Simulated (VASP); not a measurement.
Mn:

```xyz
4
Lattice="2.0962 -4.1237 0.0000 2.0962 4.1237 0.0000 0.0000 0.0000 2.6347" Properties=species:S:1:pos:R:3 pbc="T T T"
Mn    2.0962   -0.9725    1.3765
Mn    2.0962    3.1512    2.5755
Mn    2.0962    0.9725    1.2581
Mn    2.0962   -3.1512    0.0592
```

```yaml
Program: VASP 6.6.1
Task: relaxation of cell and atoms
Functional: PBE
Potentials_or_basis: VASP PAW PBE potentials, release 64 (Mn_pv)
Cutoff: 600 eV
k_mesh: 6 × 6 × 6
Occupations: gaussian, width 0.1 eV
Spin: no spin polarisation
```

At the start: pressure 0.9 GPa; volume 11.39 Å³/atom.

Question: Where does the relaxation end?

Answer: Over 8 steps the energy falls by 4.7 meV/atom and the volume is 11.34 Å³/atom (-0.4 %); space group Cmce (No. 64, to 0.1 Å) before and after.

The path:
| step | energy change (eV) | largest force (eV/Å) | pressure (GPa) | volume (Å³) |
| --- | --- | --- | --- | --- |
| 1 | 0.0000 | 0.4067 | 0.94 | 45.55 |
| 2 | 0.0013 | 0.2814 | -4.44 | 45.98 |
| 3 | -0.0120 | 0.0561 | -1.74 | 45.75 |
| 4 | -0.0167 | 0.0594 | 1.03 | 45.13 |
| 5 | -0.0171 | 0.0578 | 0.45 | 45.25 |
| 6 | -0.0181 | 0.0511 | 0.02 | 45.35 |
| 7 | -0.0181 | 0.0498 | -0.11 | 45.38 |
| 8 | -0.0187 | 0.0353 | -0.03 | 45.38 |

Final structure:
```
Mn
1.0
     2.11457   -4.12767    0.00000
     2.11457    4.12767    0.00000
     0.00000    0.00000    2.59937
Mn
4
Direct
  0.61943 0.38057 0.51839
  0.11943 0.88057 0.98161
  0.38057 0.61943 0.48161
  0.88057 0.11943 0.01839
```

Caveat: the k points lie up to 0.40 Å⁻¹ apart in the final cell, too coarse for converged energies and pressures of a metal; atoms lie so close that the PAW spheres overlap strongly, which falsifies energies and pressures; the run has no spin polarisation.

Timing: the PBE cell relaxation behind this (4 atoms in its input) took 4.1 min of wall time on one MPI rank of Intel Xeon 6975P-C (Granite Rapids). The command was `mpirun -np 1 vasp_std > vasp.out`. The host was shared with other jobs.
